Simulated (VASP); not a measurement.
Wanted: the native input for a VASP 6.6.1 run.

| Quantity | Value |
| --- | --- |
| Task | single point |
| Functional | PBE |
| Potentials or basis | VASP PAW PBE potentials, release 64 (Si, C) |
| Cutoff | 600 eV |
| k mesh | 12 × 12 × 16 |
| Occupations | gaussian, width 0.1 eV |
| Spin | no spin polarisation |
| Dipole correction | no |
| Further INCAR settings | ALGO = Normal; EDIFF = 1e-06; NBANDS = 13 |

The structure of Si2C lies in POSCAR:

```
Si2C
1.0
    4.1255158830      0.0000000000      0.0000000000
   -2.0627579415      3.5728015584      0.0000000000
    0.0000000000      0.0000000000      2.5637591202
Si C
2 1
Direct
    0.3333333333      0.6666666667      0.0000000000
    0.6666666667      0.3333333333      0.0000000000
    0.0000000000      0.0000000000      0.5000000000
```

One way to write it, as run:

INCAR

```
PREC = Accurate
ENCUT = 600
EDIFF = 1E-6
ISMEAR = 0
SIGMA = 0.1
LREAL = F
LASPH = T
NELM = 120
ALGO = Normal
ISIF = 2
LWAVE = F
LCHARG = F
GGA = PE
NBANDS = 13
GGA_COMPAT = F
```

KPOINTS

```
Automatic mesh
0
Gamma
  12 12 16
```

Potentials or basis: VASP PAW PBE potentials, release 64 (Si, C).

Run with:

```console
$ cat potpaw_PBE.64/Si/POTCAR potpaw_PBE.64/C/POTCAR > POTCAR
$ mpirun -np 1 vasp_std > vasp.out
```

Results of the run:

The pressure is -0.1 GPa. The band gap on the k mesh is zero (bands 6 and 7 overlap by 5.30 eV).

It took 47 s on 1 thread of Intel Xeon 8481C (shared host), peak memory 0.23 GiB.
